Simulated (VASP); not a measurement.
# TaN (Fm-3m) in VASP: single point with r2SCAN

Aim: the single point of TaN with r2SCAN.

All numbers are computed with VASP 6.6.1; they aren't measurements. Logs are shortened: lines on timing, memory, paths and dates and some standing lists are left out, and cuts for length are marked.

### 1 The cell of the first run

Symmetry: Fm-3m, No. 225, cubic system. The conventional cell has a = 4.396 Å, b = 4.396 Å, c = 4.396 Å, α = 90.00°, β = 90.00°, γ = 90.00°. Ta (site symmetry m-3m) has 6 N at 2.20 Å within 2.9 Å. N (site symmetry m-3m) has 6 Ta at 2.20 Å within 2.9 Å.

### 2 Single point, r2SCAN

Contents of POSCAR:

```
TaN
1.0
    0.0000000000      2.1981550872      2.1981550872
    2.1981550872      0.0000000000      2.1981550872
    2.1981550872      2.1981550872      0.0000000000
Ta N
1 1
Direct
    0.5000000000      0.5000000000      0.5000000000
    0.0000000000      0.0000000000      0.0000000000
```

Contents of INCAR.step1:

```
SYSTEM = TaN
  PREC = Accurate
  ENCUT = 660
  ISMEAR = 1
  SIGMA = 0.1
  LREAL = .FALSE.
  LASPH = .TRUE.
  NELM = 120
  NBANDS = 15
  GGA = PE
  ALGO = Normal
  EDIFF = 1E-5
  LWAVE = .TRUE.
  LCHARG = .FALSE.
  GGA_COMPAT = .FALSE.
```

Contents of INCAR.step2:

```
SYSTEM = TaN
  PREC = Accurate
  ENCUT = 660
  EDIFF = 1E-6
  ISMEAR = 1
  SIGMA = 0.1
  LREAL = .FALSE.
  LASPH = .TRUE.
  NELM = 120
  ALGO = Normal
  ISIF = 2
  LWAVE = .FALSE.
  LCHARG = .TRUE.
  METAGGA = R2SCAN
  LMIXTAU = .TRUE.
  LELF = .TRUE.
  LVHAR = .TRUE.
  NBANDS = 15
  ISTART = 1
  GGA_COMPAT = .FALSE.
```

Contents of KPOINTS:

```
regular mesh
0
G
  22 22 22
  0 0 0
```

Potentials or basis: VASP PAW PBE potentials, release 64 (Ta_pv, N).

Command:

```bash
$ cat potpaw_PBE.64/Ta_pv/POTCAR potpaw_PBE.64/N/POTCAR > POTCAR
$ cp INCAR.step1 INCAR
$ mpirun -np 1 vasp_std > vasp.out
$ cp INCAR.step2 INCAR
$ mpirun -np 1 vasp_std > vasp.out
```

OUTCAR:

```text
SYSTEM = TaN
   PREC = Accurate
   ENCUT = 660
   EDIFF = 1E-6
   ISMEAR = 1
   LREAL = .FALSE.
   LASPH = .TRUE.
   NELM = 120
   ISIF = 2
   METAGGA = R2SCAN
   ISTART = 1

 ion  position               nearest neighbor table
   1  0.500  0.500  0.500-   2 2.20   2 2.20   2 2.20   2 2.20   2 2.20   2 2.20
   2  0.000  0.000  0.000-   1 2.20   1 2.20   1 2.20   1 2.20   1 2.20   1 2.20

  LATTYP: Found a face centered cubic cell.
 ALAT       =     4.3963101744

  Lattice vectors:

 A1 = (   0.0000000000,   2.1981550872,   2.1981550872)
 A2 = (   2.1981550872,   0.0000000000,   2.1981550872)
 A3 = (   2.1981550872,   2.1981550872,   0.0000000000)

Analysis of symmetry for initial positions (statically):
=====================================================================
 Subroutine PRICEL returns:
 Original cell was already a primitive cell.

 Routine SETGRP: Setting up the symmetry group for a
 face centered cubic supercell.

 Subroutine GETGRP returns: Found 48 space group operations
 (whereof 48 operations were pure point group operations)
 out of a pool of 48 trial point group operations.

The static configuration has the point symmetry O_h .

Analysis of symmetry for dynamics (positions and initial velocities):
=====================================================================
 Subroutine PRICEL returns:
 Original cell was already a primitive cell.

 Routine SETGRP: Setting up the symmetry group for a
 face centered cubic supercell.

 Subroutine GETGRP returns: Found 48 space group operations
 (whereof 48 operations were pure point group operations)
 out of a pool of 48 trial point group operations.

The dynamic configuration has the point symmetry O_h .

 Subroutine INISYM returns: Found 48 space group operations
 (whereof 48 operations are pure point group operations),
 and found     1 'primitive' translations

----------------------------------------------------------------------------------------

                                     Primitive cell

  volume of cell :      21.2425

  direct lattice vectors                    reciprocal lattice vectors
     0.000000000  2.198155087  2.198155087    -0.227463477  0.227463477  0.227463477
     2.198155087  0.000000000  2.198155087     0.227463477 -0.227463477  0.227463477
     2.198155087  2.198155087  0.000000000     0.227463477  0.227463477 -0.227463477

  length of vectors
     3.108660737  3.108660737  3.108660737     0.393978300  0.393978300  0.393978300

  position of ions in fractional coordinates (direct lattice)
     0.500000000  0.500000000  0.500000000
     0.000000000  0.000000000  0.000000000

  ion indices of the primitive-cell ions
   primitive index   ion index
                 1           1
                 2           2

----------------------------------------------------------------------------------------

 KPOINTS: regular mesh

Automatic generation of k-mesh.
 Grid dimensions read from file:
 generate k-points for:   22   22   22

 Generating k-lattice:

  Cartesian coordinates                     Fractional coordinates (reciprocal lattice)
    -0.010339249  0.010339249  0.010339249     0.045454545  0.000000000  0.000000000
     0.010339249 -0.010339249  0.010339249     0.000000000  0.045454545  0.000000000
     0.010339249  0.010339249 -0.010339249     0.000000000  0.000000000  0.045454545

  Length of vectors
     0.017908105  0.017908105  0.017908105

  Shift w.r.t. Gamma in fractional coordinates (k-lattice)
     0.000000000  0.000000000  0.000000000

 Subroutine IBZKPT returns following result:
 ===========================================

 Found    328 irreducible k-points:

 Following reciprocal coordinates:
            Coordinates               Weight
  0.000000  0.000000  0.000000      1.000000
  0.045455  0.000000  0.000000      8.000000
  0.090909  0.000000  0.000000      8.000000
  0.136364  0.000000  0.000000      8.000000
  0.181818  0.000000  0.000000      8.000000
  0.227273  0.000000  0.000000      8.000000
[... 16 lines left out ...]
  0.500000  0.045455  0.000000     24.000000
 -0.454545  0.045455  0.000000     24.000000
 [... further k-points ...]
   k-points           NKPTS =    328   k-points in BZ     NKDIM =    328   number of bands    NBANDS=     15
   number of dos      NEDOS =    301   number of ions     NIONS =      2
   total plane-waves  NPLWV =  21952
   dimension x,y,z NGX =    28 NGY =   28 NGZ =   28
   dimension x,y,z NGXF=    56 NGYF=   56 NGZF=   56
   ions per type =               1   1
   NGX,Y,Z   is equivalent  to a cutoff of  14.97, 14.97, 14.97 a.u.
   NGXF,Y,Z  is equivalent  to a cutoff of  29.95, 29.95, 29.95 a.u.
 SYSTEM =  TaN
   PREC   = accura    normal or accurate (medium, high low for compatibility)
   ISTART =      1    job   : 0-new  1-cont  2-samecut
   ICHARG =      0    charge: 1-file 2-atom 10-const
   ISPIN  =      1    spin polarized calculation?
   LNONCOLLINEAR =      F non collinear calculations
   LSORBIT =      F    spin-orbit coupling
   LASPH  =      T    aspherical Exc in radial PAW
   ENCUT  =  660.0 eV  48.51 Ry    6.96 a.u.   6.51  6.51  6.51*2*pi/ulx,y,z
   NELM   =    120;   NELMIN=  2; NELMDL=  0     # of ELM steps
   EDIFF  = 0.1E-05   stopping-criterion for ELM
   LREAL  =      F    real-space projection
   EDIFFG = 0.1E-04   stopping-criterion for IOM
   NSW    =      0    number of steps for IOM
   IBRION =     -1    ionic relax: 0-MD 1-quasi-New 2-CG
   NFREE  =      0    steps in history (QN), initial steepest desc. (CG)
   ISIF   =      2    stress and relaxation
   ISYM   =      2    0-nonsym 1-usesym 2-fastsym
   POTIM  = 0.5000    time-step for ionic-motion
   TEBEG  =    0.0;   TEEND  =   0.0 temperature during run
   PSTRESS=    0.0 pullay stress
   NELECT =      16.0000    total number of electrons
   NUPDOWN=      -1.0000    fix difference up-down
   EMIN   =  10.00;   EMAX   =-10.00  energy-range for DOS
   EFERMI =   0.00;   METHOD = LEGACY
   ISMEAR =     1;   SIGMA  =   0.10  broadening in eV -4-tet -1-fermi 0-gaus
   EFERMI_NEDOS =   21; number of points for ismear=-14 and -15
   IALGO  =     38    algorithm
   IMIX   =      4    mixing-type and parameters
     AMIX     =   0.40;   BMIX     =  1.00
     AMIX_MAG =   1.60;   BMIX_MAG =  1.00
  volume/ion in A,a.u.               =      10.62        71.68
  Fermi-wavevector in a.u.,A,eV,Ry     =   1.489521  2.814786 30.186858  2.218671
  Thomas-Fermi vector in A             =   2.602419
   LORBIT       =      0    0 simple, 1 ext, 2 COOP (PROOUT), +10 PAW based schemes
   METAGGA = R2SCAN    functional components
   LHFCALC =     F    Hartree Fock is set to
   AEXX    =    0.0000 exact exchange contribution
   IVDW    =     0    specifies the selected vdW correction
   LEPSILON=     F    determine dielectric tensor
   LRPA    =     F    only Hartree local field effects (RPA)
 non-spin polarized calculation
 Methfessel and Paxton  Order N= 1 SIGMA  =   0.10
  energy-cutoff  :      660.00
  volume of cell :       21.24
 maximum number of plane-waves:       869
 NGX is ok and might be reduce to    28

 number of electron      15.9999999 magnetization

 Free energy of the ion-electron system (eV)
  ---------------------------------------------------
  ext. energy  EPLUGINS =         0.00000000
  ---------------------------------------------------
  free energy    TOTEN  =       -59.62600502 eV

  energy without entropy =      -59.62595632  energy(sigma->0) =      -59.62598879

 E-fermi :   9.5928     XC(G=0): -14.4625

 val. band max:        9.5790468793   @ k =  -0.3636   0.2727   0.0909
 cond. band min:       9.5934395258   @ k =  -0.4545   0.1818   0.0455
 fundamental gap:      0.0143926465
 Fermi energy:         9.5927949443

 k-point     1 :       0.0000    0.0000    0.0000
  band No.  band energies     occupation
      1     -27.5269      2.00000
      2     -27.5269      2.00000
      3     -27.5269      2.00000
      4     -10.3996      2.00000
      5       5.4757      2.00000
      6       5.4757      2.00000
      7       5.4757      2.00000
      8       7.4541      2.00000
      9       7.4541      2.00000
     10       7.4541      2.00000
     11       9.7546     -0.04443
     12       9.7546     -0.04443
     13      11.4126     -0.00000
     14      19.1754      0.00000
     15      19.6081      0.00000

 k-point     2 :       0.0455    0.0000    0.0000
  band No.  band energies     occupation
      1     -27.5464      2.00000
      2     -27.5286      2.00000
      3     -27.5286      2.00000
      4     -10.3485      2.00000
      5       5.1891      2.00000
      6       5.2874      2.00000
      7       5.2874      2.00000
      8       7.5425      2.00000
      9       7.5425      2.00000
     10       7.5859      2.00000
     11       9.9694     -0.00000
     12       9.9694     -0.00000
     13      11.5739     -0.00000
     14      19.1754      0.00000
     15      19.7680      0.00000

 k-point     3 :       0.0909    0.0000    0.0000
  band No.  band energies     occupation
      1     -27.6026      2.00000
      2     -27.5336      2.00000
      3     -27.5336      2.00000
      4     -10.1979      2.00000
      5       4.5203      2.00000
      6       4.8352      2.00000
      7       4.8352      2.00000
      8       7.7641      2.00000
      9       7.7641      2.00000
     10       7.8364      2.00000
     11      10.5410     -0.00000
     12      10.5410     -0.00000
     13      12.0178      0.00000
     14      19.1754      0.00000
     15      20.2278      0.00000

 k-point     4 :       0.1364    0.0000    0.0000
  band No.  band energies     occupation
      1     -27.6900      2.00000
      2     -27.5413      2.00000
      3     -27.5413      2.00000
      4      -9.9570      2.00000
      5       3.6954      2.00000
      6       4.2827      2.00000
      7       4.2827      2.00000
      8       8.0785      2.00000
      9       8.0786      2.00000
     10       8.0894      2.00000
     11      11.3358     -0.00000
     12      11.3358     -0.00000
     13      12.6490      0.00000
     14      19.1754      0.00000
     15      20.9237      0.00000
[... 307 lines left out ...]
 k-point    22 :       0.4545    0.0455    0.0000
  band No.  band energies     occupation
      1     -28.3744      2.00000
      2     -27.6143      2.00000
      3     -27.6136      2.00000
      4      -7.5577      2.00000
      5      -0.9570      2.00000
      6       1.6885      2.00000
      7       1.7757      2.00000
      8      10.7152     -0.00000
      9      11.4963     -0.00000
     10      11.5392     -0.00000
     11      14.3081      0.00000
     12      16.8329      0.00000
     13      17.3358      0.00000
     14      19.1709      0.00000
     15      21.8648      0.00000

 k-point    23 :       0.5000    0.0455    0.0000
  band No.  band energies     occupation
      1     -28.4014      2.00000
      2     -27.6200      2.00000
      3     -27.6135      2.00000
      4      -7.4269      2.00000
      5      -1.1415      2.00000
      6       1.6449      2.00000
      7       1.6666      2.00000
      8      11.2288     -0.00000
      9      11.5754     -0.00000
     10      11.6847      0.00000
     11      13.9933      0.00000
     12      17.3196      0.00000
     13      17.4536      0.00000
     14      19.1708      0.00000
     15      21.8370      0.00000

 k-point    24 :      -0.4545    0.0455    0.0000
  band No.  band energies     occupation
      1     -28.3959      2.00000
      2     -27.6231      2.00000
      3     -27.6093      2.00000
      4      -7.4525      2.00000
      5      -1.1060      2.00000
      6       1.6475      2.00000
      7       1.6931      2.00000
      8      11.2698     -0.00000
      9      11.4142     -0.00000
     10      11.6300      0.00000
     11      14.0838      0.00000
     12      17.1886      0.00000
     13      17.4582      0.00000
     14      19.1708      0.00000
     15      21.8592      0.00000

 [... further k-points ...]
[... 5 lines left out ...]
  --------------------------------------------------------------------------------------
  -------------------------------------------------------------------------------------
  Total        0.2590959      0.2590959      0.2590959      0.0000000     -0.0000000      0.0000000
  in kB       19.5418741     19.5418741     19.5418741      0.0000000     -0.0000000      0.0000000
  external PRESSURE =      19.5418741 kB  Pullay stress =       0.0000000 kB

 VOLUME and BASIS-vectors are now :
 -----------------------------------------------------------------------------
  energy-cutoff  :      660.00
  volume of cell :       21.24
      direct lattice vectors                 reciprocal lattice vectors
     0.000000000  2.198155087  2.198155087    -0.227463477  0.227463477  0.227463477
     2.198155087  0.000000000  2.198155087     0.227463477 -0.227463477  0.227463477
     2.198155087  2.198155087  0.000000000     0.227463477  0.227463477 -0.227463477

 POSITION                                       TOTAL-FORCE (eV/Angst)
 -----------------------------------------------------------------------------------
      2.19816      2.19816      2.19816         0.000000     -0.000000     -0.000000
      0.00000      0.00000      0.00000        -0.000000      0.000000      0.000000
 -----------------------------------------------------------------------------------
    total drift:                                0.000000      0.000000      0.000000

  FREE ENERGIE OF THE ION-ELECTRON SYSTEM (eV)
  ---------------------------------------------------
  free  energy   TOTEN  =       -59.6260050244 eV

  energy  without entropy=      -59.6259563168  energy(sigma->0) =      -59.62598879
```

Wall time 17 min (1 thread of Oxide Virtual Turin-like, shared host); peak memory 0.26 GiB.

What came out:

```
Free energy            : -59.6260 eV
Pressure               : 2.0 GPa
Band gap on the k mesh : zero (bands 8 and 9 overlap by 4.10 eV)
```

Caveat: the PAW data sets were made with another functional, which shifts forces and pressure a little; spin-orbit coupling is left out, which moves the levels of the heavy elements.
